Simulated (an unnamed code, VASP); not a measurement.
**Sn5Se4S6: VASP beside the unnamed code**

```
Sn Se S
1.0
    -0.00028    0.00778   -5.91339
     0.00020   -6.47220    0.00836
    -9.34364    3.23639   -0.00461
Sn Se S
5 4 6
Direct
  0.00189 0.80316 0.59995
  0.00369 0.40361 0.80295
  0.00154 0.60227 0.19723
  0.00431 0.19363 0.40012
  0.00510 0.99731 0.99976
  0.73042 0.46572 0.60113
  0.72855 0.06645 0.80021
  0.73087 0.26468 0.19933
  0.27631 0.53456 0.39959
  0.75628 0.86536 0.39776
  0.75512 0.66789 0.00159
  0.25079 0.13464 0.60183
  0.25112 0.33331 0.99836
  0.25292 0.93249 0.19850
  0.25108 0.73491 0.80169
```

Alike in both runs: functional PBE; dispersion D3(BJ); k mesh 4 × 4 × 4; occupations gaussian, width 0.1 eV; no spin polarisation.

The unnamed code relaxed the structure, and its values are those at the end. VASP's run is a single point on that final structure, the one shown.

|  | VASP | unnamed code |
| --- | --- | --- |
| version | VASP 6.6.1 | unnamed code |
| potentials or method | VASP PAW PBE potentials, release 64 (Sn_d, Se, S) | scalar-relativistic, plane waves, PAW |
| plane-wave cutoff (eV) | 520 | 420 |
| valence electrons in the cell | 130 | 170 |

VASP gave:

| Item | Value |
| --- | --- |
| gap on the k mesh at the Fermi level (eV) | 0.95 |
| least direct gap on the mesh (eV) | 1.14 |
| pressure (GPa) | -0.1 |
| rms of the force components (eV/Å) | 0.010 |

Question: Estimate the unnamed code's values.

Answer: gap on the k mesh at the Fermi level (eV): 0.95; least direct gap on the mesh (eV): 1.14; pressure (GPa): -0.1; rms of the force components (eV/Å): 0.009.

VASP's potentials hold 130 valence electrons a cell and the unnamed code's 170, so a difference there can come from the potentials and not from the codes.

How long it took:

|  | VASP | unnamed code |
| --- | --- | --- |
| wall time | not given | 246 s |
| run on | 1 core | 4 threads |
| processor | virtual AMD Turin | Intel Xeon at 2.7 GHz |
| launch command | `mpirun -np 1 vasp_std > vasp.out` | `dft run input.yaml --threads 4 --pin off --max-ram 10240MiB --backend cpu --events-out ev --progress --plain --runs-dir out` |

Each time is that of a single run on a host shared with other jobs, which can slow it. The unnamed code's time covers its whole relaxation, of 6 steps. The unnamed code was a development build.
